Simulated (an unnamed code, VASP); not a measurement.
## Li5Ru2: VASP beside the unnamed code

```
Li Ru
1.0
     3.42395    0.00000    0.00000
    -1.71197    2.96523    0.00000
     0.00000    0.00000    8.06691
Li Ru
5 2
Direct
  0.33333 0.66667 0.32750
  0.66667 0.33333 0.32750
  0.66667 0.33333 0.67250
  0.33333 0.66667 0.67250
  0.00000 0.00000 0.00000
  0.33333 0.66667 0.00000
  0.66667 0.33333 0.00000
```

Alike in both runs: task relaxation of cell and atoms; functional PBE; k mesh 6 × 6 × 2; occupations gaussian, width 0.1 eV; no spin polarisation.

|  | VASP | unnamed code |
| --- | --- | --- |
| version | VASP 6.6.1 | unnamed code |
| potentials or method | VASP PAW PBE potentials, release 64 (Li_sv, Ru_pv) | scalar-relativistic, plane waves, PAW |
| plane-wave cutoff (eV) | 750 | 420 |
| valence electrons in the cell | 43 | 47 |

|  | VASP | unnamed code | unnamed code less VASP |
| --- | --- | --- | --- |
| gap on the k mesh at the Fermi level, each at its own relaxed structure (eV) | none | none | - |
| relaxed volume (Å³/atom) | 18.53 | 18.65 | +0.121 |
| relaxed length of the cell vector where the two differ most in proportion (Å) | 4.371 | 4.383 | +0.0121 |

A gap of «none» marks a metal or a gap that the smearing closes. VASP's potentials hold 43 valence electrons a cell and the unnamed code's 47, so a difference there can come from the potentials and not from the codes.

The k mesh is coarse, so the values compare programs but aren't converged. Noted on VASP's run: the volume moved by over 15 %.

Time and hardware:

|  | VASP | unnamed code |
| --- | --- | --- |
| wall time | not given | 47 s |
| run on | 1 core | 1 thread |
| processor | AMD EPYC 7R43 (Zen 3) | Arm Neoverse V1 |
| launch command | `mpirun -np 1 vasp_std > vasp.out` | `dft run input.yaml --threads 1 --pin off --max-ram 2048MiB --backend cpu --events-out ev --progress --plain --runs-dir out` |

Each time is that of a single run on a host shared with other jobs, which can slow it. The unnamed code's time covers its whole relaxation, of 14 steps. The unnamed code was a development build.
